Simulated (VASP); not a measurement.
Wanted: the native input for a VASP 6.6.1 run.

| Property | Result |
| --- | --- |
| Task | single point |
| Functional | LDA |
| Potentials or basis | VASP PAW LDA potentials, release 64 (Ge_d) |
| Cutoff | 520 eV |
| k mesh | 11 × 11 × 11 |
| Occupations | fermi-dirac, width 0.05 eV |
| Spin | no spin polarisation |
| Dipole correction | no |
| Further INCAR settings | ALGO = Normal; EDIFF = 1e-06; NBANDS = 21 |

The structure of Ge lies in POSCAR:

```
Ge
1.0
   -2.5744897190      2.5744897190      1.3974126432
    2.5744897190     -2.5744897190      1.3974126432
    2.5744897190      2.5744897190     -1.3974126432
Ge
2
Direct
    0.5000000000      0.5000000000      0.0000000000
    0.2500000000      0.7500000000      0.5000000000
```

These files were run (other wordings do the same):

INCAR

```
ALGO     = Normal         # electronic algorithm
EDIFF    = 1E-6           # SCF threshold, eV
ENCUT    = 520            # plane-wave cutoff, eV
GGA      = CA             # functional
ISIF     = 2              # what is computed and relaxed
ISMEAR   = -1             # smearing method
LASPH    = T              # aspherical terms in the spheres
LCHARG   = F              # write CHGCAR
LREAL    = F              # projectors in reciprocal space
LWAVE    = F              # write WAVECAR
NBANDS   = 21             # bands
NELM     = 80             # most SCF steps
PREC     = Accurate       # precision mode
SIGMA    = 0.05           # smearing width, eV
```

KPOINTS

```
k-points
0
Gamma
  11 11 11
```

Potentials or basis: VASP PAW LDA potentials, release 64 (Ge_d).

The run is started by

```sh
$ cat potpaw_LDA.64/Ge_d/POTCAR > POTCAR
$ mpirun -np 1 vasp_std > vasp.out
```

It gave:

```yaml
Pressure: -2.4 GPa
Band_gap_on_the_k_mesh: zero (bands 14 and 15 overlap by 4.64 eV)
```

Run time: 33 s on 1 thread of Intel(R) Xeon(R) 6975P-C (Granite Rapids) (shared host), peak memory 0.2 GiB.
